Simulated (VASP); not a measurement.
A run of VASP 6.6.1:

The input POSCAR:

```
KBr
1.0
    0.0000000000      3.6882992884      3.6882992884
    3.6882992884      0.0000000000      3.6882992884
    3.6882992884      3.6882992884      0.0000000000
K Br
1 1
Direct
    0.0000000000      0.0000000000      0.0000000000
    0.2500000000      0.2500000000      0.2500000000
```

Contents of INCAR.step1:

```
  PREC = Accurate
  ENCUT = 520
  ISMEAR = 0
  SIGMA = 0.01
  LREAL = F
  LASPH = T
  NELM = 80
  NBANDS = 15
  GGA = PE
  ALGO = Normal
  EDIFF = 1E-4
  LWAVE = T
  LCHARG = F
```

File INCAR.step2:

```
  PREC = Accurate
  ENCUT = 520
  EDIFF = 1E-7
  ISMEAR = 0
  SIGMA = 0.01
  LREAL = F
  LASPH = T
  NELM = 80
  ALGO = Normal
  ISIF = 2
  LWAVE = F
  LCHARG = F
  METAGGA = R2SCAN
  LMIXTAU = T
  NBANDS = 15
  ISTART = 1
```

Contents of KPOINTS:

```
Automatic mesh
0
Gamma
  6 6 6
```

Potentials or basis: VASP PAW PBE potentials, release 64 (K_sv, Br).

Launch:

```sh
$ cat potpaw_PBE.64/K_sv/POTCAR potpaw_PBE.64/Br/POTCAR > POTCAR
$ cp INCAR.step1 INCAR
$ mpirun -np 1 vasp_std > vasp.out
$ cp INCAR.step2 INCAR
$ mpirun -np 1 vasp_std > vasp.out
```

Hardware: 1 thread of Intel(R) Xeon(R) 6975P-C (Granite Rapids) (shared host).

Estimate the wall time of this run.

Run time: 2.3 min on 1 thread of Intel(R) Xeon(R) 6975P-C (Granite Rapids) (shared host), peak memory 0.26 GiB. Counts: k points 16.
